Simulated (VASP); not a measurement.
Write the native input for VASP 6.6.1 that does the following.

* Task: single point
* Functional: PBE
* Potentials or basis: VASP PAW PBE potentials, release 64 (Be, F, P)
* Cutoff: 600 eV
* k mesh: 5 × 5 × 3
* Occupations: fermi-dirac, width 0.1059 eV
* Spin: no spin polarisation
* Dipole correction: no
* Further INCAR settings: ALGO = Normal; EDIFF = 1e-06; NBANDS = 23

The structure of BePF lies in POSCAR:

```
BePF
1.0
    3.7724834005      0.0000000000      0.0000000000
    0.0000000000      3.7724834005      0.0000000000
    0.0000000000      0.0000000000      7.3377123703
Be F P
2 2 2
Direct
    0.0000000000      0.0000000000      0.0000000000
    0.5000000000      0.5000000000      0.0000000000
    0.5000000000      0.0000000000      0.3675424905
    0.0000000000      0.5000000000      0.6324575095
    0.5000000000      0.0000000000      0.1478672538
    0.0000000000      0.5000000000      0.8521327462
```

One way to write it, as run:

INCAR

```
PREC = Accurate
ENCUT = 600
EDIFF = 1E-6
ISMEAR = -1
SIGMA = 0.1059
LREAL = False
LASPH = True
NELM = 120
ALGO = Normal
ISIF = 2
LWAVE = False
LCHARG = True
GGA = PE
LELF = True
LVHAR = True
NBANDS = 23
GGA_COMPAT = False
```

KPOINTS

```
regular mesh
0
Gamma
  5 5 3
```

Potentials or basis: VASP PAW PBE potentials, release 64 (Be, F, P).

Command:

```sh
$ cat potpaw_PBE.64/Be/POTCAR potpaw_PBE.64/F/POTCAR potpaw_PBE.64/P/POTCAR > POTCAR
$ mpirun -np 1 vasp_std > vasp.out
```

Results of the run:

- Pressure: 0.0 GPa
- Largest force: 0.087 eV/Å
- Band gap on the k mesh: zero (bands 14 and 15 overlap by 0.01 eV)

It took 35 s on 1 thread of Intel Xeon 8481C, on a shared host, peak memory 0.23 GiB.
